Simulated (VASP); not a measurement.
Input of a VASP 6.6.1 run:

The input INCAR:

```
PREC = Accurate ; ENCUT = 520
EDIFF = 1E-6 ; ISMEAR = -1
SIGMA = 0.01 ; LREAL = False
LASPH = True ; NELM = 120
ALGO = Normal ; ISIF = 2
LWAVE = False ; LCHARG = False
GGA = PE ; NELECT = 130.0
NBANDS = 82 ; GGA_COMPAT = False
```

KPOINTS

```
regular mesh
0
Gamma
  1 1 1
```

File POSCAR:

```
GaSi7O15
1.0
    0.0000000000      5.0813926900      7.0944098900
    5.0813926900      0.0000000000      7.0944098900
    5.0813926900      5.0813926900      0.0000000000
Si Ga O
7 1 15
Direct
    0.2595454249      0.2212574964      0.4754605524
    0.7768237612      0.7080079815      0.9871009238
    0.1070968102      0.6278135038      0.1435590783
    0.6789789469      0.0241187141      0.5892347876
    0.3864547528      0.8495303589      0.3423993678
    0.9021779567      0.3415928624      0.8465260979
    0.0100394306     -0.0080839473      0.2237767833
    0.4818374895      0.5730203656      0.7867934535
    0.1342597192      0.2051587860      0.7098466630
    0.6218378595      0.7178835757      0.2073657185
    0.9616364504      0.8631756483      0.1807714197
    0.4906458976      0.1361306869      0.4916676736
    0.9958402693      0.6329675074      1.0076421657
    0.2445313302      0.8791707287      0.2246225308
    0.7474392272      0.3653841256      0.7523743997
   -0.0863434324      0.2203421743      0.0834099846
    0.3564157503      0.7335546799      0.5760758497
    0.3178454997      0.0716675173      0.3460508386
    0.8176994481      0.5730358143      0.8484286228
    0.3436831053      0.5788556402      1.0453378641
    0.8685000897      0.0299815457      0.4611450317
    0.1280665307      0.4595386492      0.3625062615
    0.6628534746      0.9420411081      0.8319676233
```

Potentials or basis: VASP PAW PBE potentials, release 64 (Si, Ga_d, O).

Command:

```console
$ cat potpaw_PBE.64/Si/POTCAR potpaw_PBE.64/Ga_d/POTCAR potpaw_PBE.64/O/POTCAR > POTCAR
$ mpirun -np 1 vasp_gam > vasp.out
```

(1) What does it give for the largest force?

Results:

(1) 2.140 eV/Å.

Caveat: the k points lie up to 0.98 Å⁻¹ apart; the cell carries a net charge on a neutralising background, which shifts energy and pressure.

Cost: the PBE single point behind this (23 atoms in its input) took 53 s (wall time) on one MPI rank of AMD EPYC 7R13 (Zen 3). The host was shared with other jobs.
